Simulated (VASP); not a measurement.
Runs of VASP 6.6.1 on Au. The structure is that of space group P6_3/mmc (No. 194), or close to it. The cells are those of the table. This isn't the form of Au at room conditions, which is fcc.

| cell | further INCAR settings | gap on the mesh (eV) | pressure (GPa) |
| --- | --- | --- | --- |
| a = 2.729, b = 2.729, c = 5.511 Å, angles 90.0, 90.0, 120.0°, 2 atoms | ALGO = Fast; EDIFF = 1e-06; NBANDS = 18 | none | 10.0 |
| a = 2.809, b = 2.809, c = 5.200 Å, angles 90.0, 90.0, 120.0°, 2 atoms | ALGO = Fast; EDIFF = 1e-06; NBANDS = 18 | none | (a) |
| a = 2.940, b = 2.940, c = 4.749 Å, angles 90.0, 90.0, 120.0°, 2 atoms | ALGO = Fast; EDIFF = 1e-07; NBANDS = 18 | none | 1.6 |
| a = 3.061, b = 3.061, c = 4.379 Å, angles 90.0, 90.0, 120.0°, 2 atoms | ALGO = Fast; EDIFF = 1e-07; NBANDS = 18 | none | 4.9 |
| a = 2.982, b = 2.982, c = 4.616 Å, angles 90.0, 90.0, 120.0°, 2 atoms | ALGO = Fast; EDIFF = 1e-06; NBANDS = 18 | none | (b) |

Alike in all rows: task single point; level PBE; potentials or basis VASP PAW PBE potentials, release 64 (Au); no spin polarisation; k mesh 24 × 24 × 12; cutoff (eV) 520; smearing gaussian 0.15 eV.

Problem. Estimate the missing entries.

Solution. (a) 4.1; (b) 2.3.

Caveats: spin-orbit coupling is left out, which moves the levels of the heavy elements; the stress differs along the axes, from -3 to 17 GPa (at least some runs); the stress differs along the axes, from -2 to 7 GPa (at least some runs); the stress differs along the axes, from 1 to 12 GPa (at least some runs); the stress differs along the axes, from 0 to 6 GPa (at least some runs).

A k mesh can miss the band edges, and the runs leave out spin-orbit coupling on Au.

A gap of «none» marks levels without a gap at the run's occupations.

Run times: 5 timed runs behind this (PBE single point; inputs of 2 atoms) needed 70 to 88 s of wall time each (median 75 s), on one MPI rank of Intel Xeon 6975P-C (Granite Rapids). Launch command: `mpirun -np 1 vasp_std > vasp.out`. The hosts were shared with other jobs, which can slow a run.
